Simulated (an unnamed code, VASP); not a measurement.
# Al: VASP beside the unnamed code

```
Al
1.0
    -1.57590    1.65692    1.65798
     1.47948   -1.59764    1.50228
     1.61445    1.63620   -1.59870
Al
1
Cartesian
  0.0000 0.0000 0.0000
```

Alike in both runs: task relaxation of cell and atoms; functional PBE; dispersion D3(BJ); k mesh 11 × 12 × 12; occupations fermi-dirac, width 0.05 eV; no spin polarisation.

|  | VASP | unnamed code |
| --- | --- | --- |
| version | VASP 6.6.1 | unnamed code |
| potentials or method | VASP PAW PBE potentials, release 64 (Al) | unnamed-code PAW |
| plane-wave cutoff (eV) | 600 | 420 |
| valence electrons in the cell | 3 | 3 |

The unnamed code gave:

| Quantity | Value |
| --- | --- |
| gap on the k mesh at the Fermi level, each at its own relaxed structure (eV) | none |
| relaxed volume (Å³/atom) | 15.80 |
| relaxed length of the cell vector where the two differ most in proportion (Å) | 2.827 |

**Question.** What did VASP give for the same quantities?

**Answer.** gap on the k mesh at the Fermi level, each at its own relaxed structure (eV): none; relaxed volume (Å³/atom): 15.79; relaxed length of the cell vector where the two differ most in proportion (Å): 2.827.

A gap of «none» marks a metal or a gap that the smearing closes.

Noted on the unnamed code's run: the plane-wave basis is chosen anew once the cell has moved, so the energies of steps on either side of that aren't comparable.

How long it took:

- unnamed code: 38 s of wall time on 2 threads of an Arm Neoverse V2, started by `dft run input.yaml --threads 2 --pin off --max-ram 5632MiB --backend cpu --events-out ev --progress --plain --runs-dir out`.

Each run was timed once on a shared host, so it is rough. The unnamed code's time covers its whole relaxation, of 16 steps. The unnamed code was a development build. These times show the scale of the cost.
